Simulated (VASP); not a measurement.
# CsAg5TeSeS (a cell with a defect) in VASP: single point with PBE

Aim: the single point of CsAg5TeSeS (a cell with a defect) with PBE.

Everything below comes from runs of VASP 6.6.1. Logs are shortened: lines on timing, memory, paths and dates and some standing lists are left out, and cuts for length are marked.

## 1. The cell of the first run

The cell holds a defect, 9 atoms: a = 4.297 Å, b = 4.334 Å, c = 11.322 Å, α = 90.65°, β = 89.68°, γ = 90.20°.

## 2. Single point, PBE, collinear spin, zero start

File INCAR:

```
SYSTEM = CsAg5TeSeS
ALGO     = Normal         ! electronic algorithm
EDIFF    = 1E-6           ! SCF threshold, eV
ENCUT    = 520            ! plane-wave cutoff, eV
GGA      = PE             ! functional
ISIF     = 2              ! what is computed and relaxed
ISMEAR   = -1             ! smearing method
ISPIN    = 2              ! spin polarisation
LASPH    = .True.         ! aspherical terms in the spheres
LCHARG   = .True.         ! write CHGCAR
LELF     = .True.         ! ELF
LMAXMIX  = 4              ! l up to which the mixer works
LORBIT   = 11             ! projections on sites
LREAL    = .False.        ! projectors in reciprocal space
LVHAR    = .True.       
LWAVE    = .False.        ! write WAVECAR
MAGMOM   = 0 0 0 0 0 0 0 0 0 ! initial moments
NBANDS   = 55             ! bands
NELECT   = 81.0         
NELM     = 150            ! most SCF steps
PREC     = Accurate       ! precision mode
SIGMA    = 0.1            ! smearing width, eV
```

File KPOINTS:

```
Automatic mesh
0
Gamma
  4 4 2
  0 0.5 0
```

File POSCAR:

```
CsAg5TeSeS
1.0
    4.2970030000     -0.0074530000      0.0122100000
   -0.0074530000      4.3342330000     -0.0246570000
    0.0318220000     -0.0642620000     11.3216140000
Cs Te Ag S Se
1 1 5 1 1
Direct
    0.4863920000      0.4915060000      0.5251950000
    0.4741110000      0.3968700000      0.9975860000
    0.9874210000      0.0552690000      0.0097020000
    0.0209190000      0.5358360000      0.2018590000
    0.4843460000      0.9763860000      0.2053890000
    0.0101800000      0.4485910000      0.7933350000
    0.5029070000      0.9574930000      0.8012670000
    0.1041240000      0.9866980000      0.3327670000
    0.0621230000      0.0178070000      0.6726710000
```

Potentials or basis: VASP PAW PBE potentials, release 64 (Cs_sv, Te, Ag, S, Se).

Run with:

```console
cat potpaw_PBE.64/Cs_sv/POTCAR potpaw_PBE.64/Te/POTCAR potpaw_PBE.64/Ag/POTCAR potpaw_PBE.64/S/POTCAR potpaw_PBE.64/Se/POTCAR > POTCAR
mpirun -np 1 vasp_std > vasp.out
```

OUTCAR:

```text
SYSTEM = CsAg5TeSeS
   EDIFF = 1E-6
   ENCUT = 520
   GGA = PE
   ISIF = 2
   ISMEAR = -1
   ISPIN = 2
   LASPH = .True.
   LORBIT = 11
   LREAL = .False.
   NELECT = 81.0
   NELM = 150
   PREC = Accurate

 ion  position               nearest neighbor table
   1  0.486  0.492  0.525-
   2  0.474  0.397  0.998-   3 2.56   3 2.67   7 2.91   5 2.99   4 3.07   6 3.07   6 3.26   7 3.31
                             4 3.35   5 3.42   3 3.54   3 3.60
   3  0.987  0.055  0.010-   2 2.56   2 2.67   4 3.00   6 3.00   5 3.11   5 3.11   4 3.15   7 3.18
                             7 3.25   2 3.54   6 3.57   2 3.60
   4  0.021  0.536  0.202-   8 2.47   5 2.75   8 2.84   3 3.00   5 3.00   2 3.07   5 3.14   3 3.15
                             5 3.34   2 3.35
   5  0.484  0.976  0.205-   8 2.17   4 2.75   2 2.99   4 3.00   8 3.04   3 3.11   3 3.11   4 3.14
                             4 3.34   2 3.42
   6  0.010  0.449  0.793-   9 2.31   9 2.84   3 3.00   7 3.01   7 3.04   7 3.05   2 3.07   7 3.11
                             2 3.26   3 3.57
   7  0.503  0.957  0.801-   9 2.41   9 2.82   2 2.91   6 3.01   6 3.04   6 3.05   6 3.11   3 3.18
                             3 3.25   2 3.31
   8  0.104  0.987  0.333-   5 2.17   4 2.47   4 2.84   5 3.04
   9  0.062  0.018  0.673-   6 2.31   7 2.41   7 2.82   6 2.84

  LATTYP: Found a triclinic cell.
 ALAT       =     4.2970268109
 B/A-ratio  =     1.4228241391
 C/A-ratio  =     3.8629953490
 COS(alpha) =     0.0018699506
 COS(beta)  =     0.5197825809
 COS(gamma) =     0.7052876008

  Lattice vectors:

 A1 = (  -4.2970030000,   0.0074530000,  -0.0122100000)
 A2 = (  -4.3044560000,   4.3416860000,  -0.0368670000)
 A3 = (  -8.6109220000,  -8.5892980000, -11.2967200000)

Analysis of symmetry for initial positions (statically):
=====================================================================
 Subroutine PRICEL returns:
 Original cell was already a primitive cell.

 Routine SETGRP: Setting up the symmetry group for a
 triclinic supercell.

 Subroutine GETGRP returns: Found  1 space group operations
 (whereof  1 operations were pure point group operations)
 out of a pool of  2 trial point group operations.

The static configuration has the point symmetry C_1 .

Analysis of symmetry for dynamics (positions and initial velocities):
=====================================================================
 Subroutine PRICEL returns:
 Original cell was already a primitive cell.
[... 170 lines left out ...]
  ext. energy  EPLUGINS =         0.00000000
  ---------------------------------------------------
  free energy    TOTEN  =       -31.28393743 eV

  energy without entropy =      -31.15838914  energy(sigma->0) =      -31.22116329

 E-fermi :   4.9829     XC(G=0): -10.0982

 val. band max:        4.9579592063   @ k =   0.0000   0.1250   0.5000
 cond. band min:       4.9855275509   @ k =  -0.2500   0.1250   0.5000
 fundamental gap:      0.0275683445
 Fermi energy:         4.9829271583

 spin component 1

 k-point     1 :       0.0000    0.1250    0.0000
  band No.  band energies     occupation
      1     -15.3498      1.00000
      2      -7.8927      1.00000
      3      -7.2606      1.00000
      4      -6.7515      1.00000
      5      -2.3507      1.00000
      6      -2.2095      1.00000
[... 869 lines left out ...]
     51      11.4484      0.00000
     52      11.6362      0.00000
 Fermi energy:         4.9829271583

 spin component 2

 k-point     1 :       0.0000    0.1250    0.0000
  band No.  band energies     occupation
      1     -15.3498      1.00000
      2      -7.8927      1.00000
      3      -7.2606      1.00000
      4      -6.7515      1.00000
      5      -2.3507      1.00000
      6      -2.2095      1.00000
[... 869 lines left out ...]
     51      11.4484      0.00000
     52      11.6362      0.00000
 [bands above 52 left out]

------------------------ aborting loop because EDIFF is reached ----------------------------------------

  FORCE on cell =-STRESS in cart. coord.  units (eV):
  Direction    XX          YY          ZZ          XY          YZ          ZX
  --------------------------------------------------------------------------------------
  -------------------------------------------------------------------------------------
  Total       -0.0306541     -2.1609568     -2.0410812      0.7787881      3.2812961     -2.6268935
  in kB       -0.2329336    -16.4206059    -15.5096993      5.9178290     24.9338025    -19.9611499
  external PRESSURE =     -10.7210796 kB  Pullay stress =       0.0000000 kB

 VOLUME and BASIS-vectors are now :
 -----------------------------------------------------------------------------
  energy-cutoff  :      520.00
  volume of cell :      210.85
      direct lattice vectors                 reciprocal lattice vectors
     4.297003000 -0.007453000  0.012210000     0.232722880  0.000396474 -0.000651871
    -0.007453000  4.334233000 -0.024657000     0.000396474  0.230729455  0.001308517
     0.031822000 -0.064262000 11.321614000    -0.000250121  0.000502071  0.088330182

 POSITION                                       TOTAL-FORCE (eV/Angst)
 -----------------------------------------------------------------------------------
      2.10308      2.09293      5.93987         0.664401      0.149632     -1.005860
      2.06604      1.65249     11.29029         0.990643      1.548571      0.106056
      4.24285      0.23157      0.12054        -0.637834     -1.254104      0.195624
      0.09232      2.30931      2.27241        -0.339881     -0.646912      0.135292
      2.08050      4.21508      2.30717         2.562483      0.318911     -1.555648
      0.06565      1.89324      8.97090        -0.385098      2.247223      1.336512
      2.17935      4.09476      9.05417         1.253645     -0.265720      0.831152
      0.45066      4.25442      3.74440        -2.561807      0.274218      1.135824
      0.28822      0.03349      7.61604        -1.546553     -2.371819     -1.178952
 -----------------------------------------------------------------------------------
    total drift:                                0.000137      0.000310      0.000741

  FREE ENERGIE OF THE ION-ELECTRON SYSTEM (eV)
  ---------------------------------------------------
  free  energy   TOTEN  =       -31.2839374338 eV

  energy  without entropy=      -31.1583891425  energy(sigma->0) =      -31.22116329

 total charge

# of ion       s       p       d       tot
------------------------------------------
    1        1.839   4.683   0.049   6.571
    2        1.389   1.856   0.057   3.302
    3        0.373   0.279   9.186   9.838
    4        0.334   0.236   9.188   9.759
    5        0.407   0.314   9.177   9.898
    6        0.391   0.296   9.196   9.883
    7        0.368   0.286   9.183   9.836
    8        1.349   2.284   0.000   3.634
    9        1.462   2.327   0.054   3.843
--------------------------------------------------
tot          7.913  12.561  46.090  66.565

 magnetization (x)

# of ion       s       p       d       tot
------------------------------------------
    1       -0.000   0.000   0.000  -0.000
    2       -0.000   0.000  -0.000  -0.000
    3        0.000  -0.000   0.000   0.000
    4        0.000  -0.000   0.000   0.000
    5        0.000  -0.000   0.000   0.000
    6       -0.000  -0.000   0.000   0.000
    7       -0.000   0.000   0.000   0.000
    8        0.000  -0.000   0.000   0.000
    9       -0.000   0.000   0.000   0.000
--------------------------------------------------
tot         -0.000   0.000   0.000   0.000
```

stdout:

```text
POSCAR found type information on POSCAR CsTeAgS Se
 POSCAR found :  5 types and       9 ions
 scaLAPACK will be used
 LDA part: xc-table for (Slater+PW92), standard interpolation
 POSCAR, INCAR and KPOINTS ok, starting setup
 FFT: planning ... GRIDC
 FFT: planning ... GRID_SOFT
 FFT: planning ... GRID
 WAVECAR not read
 entering main loop
 the old and the new charge density differ
 old charge density:    82.00000 new   81.00000
    0.171E+01
```

Run time: 5.1 min. Hardware: 1 thread of Intel Xeon Platinum 8375C at 2.90GHz (Ice Lake), shared host; peak memory 0.53 GiB.

What came out:

```yaml
Free_energy: -31.2839 eV
Largest_force: 3.067 eV/Å
Net_moment: 0.00 μB per cell
Valence_electrons_inside_the_program's_atomic_spheres: Cs 6.57; Te 3.30; Ag 9.84, 9.76, 9.90, 9.88 (each value once); S 3.63; Se 3.84
```

Forces on the atoms (eV/Å):
```
Cs   0.664  0.150 -1.006
Te   0.991  1.549  0.106
Ag  -0.638 -1.254  0.196
Ag  -0.340 -0.647  0.135
Ag   2.562  0.319 -1.556
Ag  -0.385  2.247  1.337
Ag   1.254 -0.266  0.831
S   -2.562  0.274  1.136
Se  -1.547 -2.372 -1.179
```

Caveat: the k points lie up to 0.37 Å⁻¹ apart; the cell carries a net charge on a neutralising background, which shifts energy and pressure; the cell is charged against a uniform background, so pressure and absolute levels hang on convention; no moment was typed at the start, so none could form; spin-orbit coupling is left out, which moves the levels of the heavy elements.
